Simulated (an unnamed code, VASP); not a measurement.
# Two plane-wave programs on TlSi2

```
CELL_PARAMETERS angstrom
1.90643 1.10068 5.85671
-1.90643 1.10068 5.85671
0.00000 -2.20136 5.85671
ATOMIC_POSITIONS crystal
Tl 0.21122 0.21122 0.21122
Si 0.02173 0.02173 0.02173
Si 0.73310 0.73310 0.73310
```

Alike in both runs: functional PBE; k mesh 6 × 6 × 6; occupations gaussian, width 0.1 eV; no spin polarisation.

The unnamed code relaxed the structure, and its values are those at the end. VASP's run is a single point on that final structure, the one shown.

|  | VASP | unnamed code |
| --- | --- | --- |
| version | VASP 6.6.1 | unnamed code |
| potentials or method | VASP PAW PBE potentials, release 64 (Tl_d, Si) | scalar-relativistic, plane waves, PAW |
| plane-wave cutoff (eV) | 520 | 420 |
| valence electrons in the cell | 21 | 21 |

VASP gave:

- gap on the k mesh at the Fermi level (eV): none
- pressure (GPa): 0.1
- rms of the force components (eV/Å): 0.006

Task: Which values does the unnamed code return?

Result: gap on the k mesh at the Fermi level (eV): none; pressure (GPa): 0.1; rms of the force components (eV/Å): 0.001.

A gap of «none» marks a metal or a gap that the smearing closes.

Spin-orbit coupling is off throughout.

How long it took:

- unnamed code: 46 s of wall time on 1 thread of an Arm Neoverse V1, started by `dft run input.yaml --threads 1 --pin off --max-ram 2560MiB --backend cpu --events-out ev --progress --plain --runs-dir out`.

Each time is that of a single run on a host shared with other jobs, which can slow it. The unnamed code's time covers its whole relaxation, of 11 steps. The unnamed code was a development build. These times show the scale of the cost.
